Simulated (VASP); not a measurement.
Wanted: the native input for a VASP 6.6.1 run.

```yaml
Task: single point
Functional: r2SCAN
Potentials_or_basis: VASP PAW PBE potentials, release 64 (As)
Cutoff: 550 eV
k_mesh: 10 × 10 × 10
Occupations: fermi-dirac, width 0.1 eV
Spin: no spin polarisation
Dipole_correction: no
Further_INCAR_settings: ALGO = Normal; EDIFF = 1e-06; NBANDS = 12
```

The system is As.

```xyz
2
Lattice="1.7951 1.0364 5.0543 -1.7951 1.0364 5.0543 0.0000 -2.0728 5.0543" Properties=species:S:1:pos:R:3 pbc="T T T"
As    0.0000    0.0000   11.9536
As    0.0000    0.0000    3.2094
```

The input as run:

POSCAR

```
As
1.0
    1.7950747841      1.0363869098      5.0543296801
   -1.7950747841      1.0363869098      5.0543296801
    0.0000000000     -2.0727738196      5.0543296801
As
2
Direct
    0.7883407764      0.7883407764      0.7883407764
    0.2116592236      0.2116592236      0.2116592236
```

INCAR.step1

```
SYSTEM = As
PREC = Accurate
ENCUT = 550
ISMEAR = -1
SIGMA = 0.1
LREAL = .False.
LASPH = .True.
NELM = 120
NBANDS = 12
GGA = PE
ALGO = Normal
EDIFF = 1E-5
LWAVE = .True.
LCHARG = .False.
GGA_COMPAT = .False.
```

INCAR.step2

```
SYSTEM = As
PREC = Accurate
ENCUT = 550
EDIFF = 1E-6
ISMEAR = -1
SIGMA = 0.1
LREAL = .False.
LASPH = .True.
NELM = 120
ALGO = Normal
ISIF = 2
LWAVE = .False.
LCHARG = .True.
METAGGA = R2SCAN
LMIXTAU = .True.
LELF = .True.
LVHAR = .True.
NBANDS = 12
ISTART = 1
GGA_COMPAT = .False.
```

KPOINTS

```
Automatic mesh
0
Gamma
  10 10 10
  0 0 0
```

Potentials or basis: VASP PAW PBE potentials, release 64 (As).

The run is started by

```bash
$ cat potpaw_PBE.64/As/POTCAR > POTCAR
$ cp INCAR.step1 INCAR
$ mpirun -np 1 vasp_std > vasp.out
$ cp INCAR.step2 INCAR
$ mpirun -np 1 vasp_std > vasp.out
```

It gave:

```yaml
Pressure: 0.1 GPa
Largest_force: 0.060 eV/Å
Band_gap_on_the_k_mesh: 0.61 eV (least direct gap 1.15 eV)
```

Caveat: the PAW data sets were made with another functional, which shifts forces and pressure a little.

It took 12 min on 1 thread of Oxide Virtual Turin-like Processor, on a shared host, peak memory 0.28 GiB.
